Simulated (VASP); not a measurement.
# TmI4 (Cmmm) in VASP: further runs, part 2 of 2

VASP 6.6.1. Earlier steps stand in the parts before.

## 4. Single point, PBE

This run uses another cell than the first one, of 44.65 Å³/atom.

INCAR

```
SYSTEM = TmI4
ALGO = Normal ; EDIFF = 1E-6
ENCUT = 500 ; GGA = PE
GGA_COMPAT = .FALSE. ; ISIF = 2
ISMEAR = 0 ; LASPH = .TRUE.
LCHARG = .TRUE. ; LELF = .TRUE.
LMAXMIX = 6 ; LREAL = .FALSE.
LVHAR = .TRUE. ; LWAVE = .FALSE.
NBANDS = 26 ; NELM = 200
PREC = Accurate ; SIGMA = 0.2
```

KPOINTS

```
k-points
0
G
  3 3 4
  0 0 0
```

POSCAR

```
TmI4
1.0
    5.0536386909     -5.2080189602      0.0000000000
    5.0536386909      5.2080189602      0.0000000000
    0.0000000000      0.0000000000      4.2411543257
Tm I
1 4
Direct
    0.0000000000      0.0000000000      0.0000000000
    0.7937793255      0.2062206745      0.5000000000
    0.2062206745      0.7937793255      0.5000000000
    0.2898229470      0.2898229470      0.0000000000
    0.7101770530      0.7101770530      0.0000000000
```

Potentials or basis: VASP PAW PBE potentials, release 64 (Tm_3, I), 4f in core.

Run with:

```console
cat potpaw_PBE.64/Tm_3/POTCAR potpaw_PBE.64/I/POTCAR > POTCAR
mpirun -np 1 vasp_std > vasp.out
```

OUTCAR:

```text
SYSTEM = TmI4
   EDIFF = 1E-6
   ENCUT = 500
   GGA = PE
   ISIF = 2
   ISMEAR = 0
   LASPH = .TRUE.
   LREAL = .FALSE.
   NELM = 200
   PREC = Accurate

 ion  position               nearest neighbor table
   1  0.000  0.000  0.000-   4 2.93   5 2.93   2 3.02   3 3.02   2 3.02   3 3.02
   2  0.794  0.206  0.500-   1 3.02   1 3.02
   3  0.206  0.794  0.500-   1 3.02   1 3.02
   4  0.290  0.290  0.000-   1 2.93
   5  0.710  0.710  0.000-   1 2.93

[... 538 lines left out ...]
  --------------------------------------------------------------------------------------
  -------------------------------------------------------------------------------------
  Total        1.0416906      0.3399215     -0.4393113      0.0000000      0.0000000      0.0000000
  in kB        7.4758146      2.4394867     -3.1527692      0.0000000      0.0000000      0.0000000
  external PRESSURE =       2.2541774 kB  Pullay stress =       0.0000000 kB

 VOLUME and BASIS-vectors are now :
 -----------------------------------------------------------------------------
  energy-cutoff  :      500.00
  volume of cell :      223.25
      direct lattice vectors                 reciprocal lattice vectors
     5.053638691 -5.208018960  0.000000000     0.098938612 -0.096005795  0.000000000
     5.053638691  5.208018960  0.000000000     0.098938612  0.096005795  0.000000000
     0.000000000  0.000000000  4.241154326     0.000000000  0.000000000  0.235784865

 POSITION                                       TOTAL-FORCE (eV/Angst)
 -----------------------------------------------------------------------------------
      0.00000      0.00000      0.00000         0.000000     -0.000000      0.000000
      5.05364     -3.06002      2.12058         0.000000     -0.040421      0.000000
      5.05364      3.06002      2.12058         0.000000      0.040421     -0.000000
      2.92932      0.00000      0.00000         0.071678     -0.000000      0.000000
      7.17796      0.00000      0.00000        -0.071678     -0.000000      0.000000
 -----------------------------------------------------------------------------------
    total drift:                               -0.000000     -0.000000     -0.000000

  FREE ENERGIE OF THE ION-ELECTRON SYSTEM (eV)
  ---------------------------------------------------
  free  energy   TOTEN  =       -15.3950519386 eV

  energy  without entropy=      -15.2763165334  energy(sigma->0) =      -15.33568424
```

OSZICAR:

```text
N       E                     dE             d eps       ncg     rms          rms(c)
DAV:   1     0.264175740548E+03    0.26418E+03   -0.13415E+04   624   0.111E+03
DAV:   2     0.142516091605E+02   -0.24992E+03   -0.24227E+03   832   0.294E+02
DAV:   3    -0.136130428746E+02   -0.27865E+02   -0.27451E+02   752   0.800E+01
DAV:   4    -0.154702260803E+02   -0.18572E+01   -0.18482E+01  1016   0.253E+01
DAV:   5    -0.155070972155E+02   -0.36871E-01   -0.36863E-01   864   0.329E+00    0.215E+01
DAV:   6    -0.153934447266E+02    0.11365E+00   -0.18772E-01  1004   0.293E+00    0.133E+01
DAV:   7    -0.153990291091E+02   -0.55844E-02   -0.26604E-01   952   0.302E+00    0.647E-01
DAV:   8    -0.153948592896E+02    0.41698E-02   -0.38090E-02   904   0.112E+00    0.543E-01
DAV:   9    -0.153950102853E+02   -0.15100E-03   -0.15472E-03   916   0.228E-01    0.435E-01
DAV:  10    -0.153950024241E+02    0.78611E-05   -0.22005E-04   796   0.788E-02    0.333E-01
DAV:  11    -0.153950499245E+02   -0.47500E-04   -0.26284E-04   920   0.934E-02    0.116E-01
DAV:  12    -0.153950483317E+02    0.15928E-05   -0.30433E-05  1020   0.289E-02    0.565E-02
DAV:  13    -0.153950501566E+02   -0.18249E-05   -0.61843E-06   928   0.136E-02    0.131E-02
DAV:  14    -0.153950526983E+02   -0.25417E-05   -0.35266E-06   772   0.117E-02    0.156E-02
DAV:  15    -0.153950519386E+02    0.75969E-06   -0.54250E-07   426   0.479E-03
   1 F= -.15395052E+02 E0= -.15335684E+02  d E =-.118735E+00
```

Run time: 44 s. Hardware: 1 thread of Intel Xeon 6975P-C (Granite Rapids), shared host; peak memory 0.32 GiB.

What came out:

* Free energy: -15.3951 eV
* Pressure: 0.2 GPa
* Largest force: 0.072 eV/Å
* Band gap on the k mesh: zero (an odd number of electrons rules out a gap without spin polarisation)

Forces in eV/Å, atoms in the order of the input:
```
Tm   0.000  0.000  0.000
I    0.000 -0.040  0.000
I    0.000  0.040  0.000
I    0.072  0.000  0.000
I   -0.072  0.000  0.000
```

Levels at points of the mesh, in eV from the Fermi level:
| k point | band 15 | band 16 | band 17 | band 18 | band 19 | band 20 | band 21 | band 22 | band 23 | band 24 |
| --- | --- | --- | --- | --- | --- | --- | --- | --- | --- | --- |
| (0.00, 0.00, 0.00) | -0.13 | -0.02 | 0.02 | 0.21 | 0.26 | 2.51 | 3.98 | 4.11 | 4.59 | 5.17 |
| (0.00, 0.00, 0.50) | -1.12 | -1.01 | -0.74 | -0.71 | -0.55 | 3.69 | 3.84 | 4.46 | 5.10 | 5.98 |

Caveat: the k points lie up to 0.37 Å⁻¹ apart, too coarse for converged energies and pressures of a metal; spin-orbit coupling is left out, which moves the levels of the heavy elements; this functional lacks dispersion, which binds layers or chains, so the pressure and a relaxed spacing across them are unreliable; the 4f electrons are frozen in the core, so they carry no moment and show no levels; an odd number of electrons without spin polarisation forces a metal; a magnetic or distorted state may lie lower; the run has no spin polarisation. Spin polarisation is off, so any magnetic state and its effect on volume and gap are missing.

## 5. Summary

| cell | k mesh | smearing | gap on the mesh (eV) | pressure (GPa) | largest force (eV/Å) |
| --- | --- | --- | --- | --- | --- |
| a = 7.772, b = 7.772, c = 4.025 Å, angles 90.0, 90.0, 93.0°, 5 atoms, atomic positions A | 4 × 4 × 8 | gaussian 0.1 eV | none | 0.1 | 0.03 |
| a = 7.792, b = 7.792, c = 4.020 Å, angles 90.0, 90.0, 93.4°, 5 atoms, atomic positions B | 4 × 4 × 8 | gaussian 0.1 eV | none | 0.1 | 0.03 |
| a = 7.257, b = 7.257, c = 4.241 Å, angles 90.0, 90.0, 91.7°, 5 atoms, atomic positions C | 3 × 3 × 4 | gaussian 0.2 eV | none | 0.2 | 0.07 |

Alike in all rows: task single point; level PBE; potentials or basis VASP PAW PBE potentials, release 64 (Tm_3, I), 4f in core; no spin polarisation; cutoff (eV) 500.

Caveats: some runs use coarse meshes; spin-orbit coupling is left out, which moves the levels of the heavy elements; this functional lacks dispersion, which binds layers or chains, so the pressure and a relaxed spacing across them are unreliable; the 4f electrons are frozen in the core, so they carry no moment and show no levels; an odd number of electrons without spin polarisation forces a metal; a magnetic or distorted state may lie lower; the run has no spin polarisation.

Absolute energies hang on the potentials; compare differences alone.
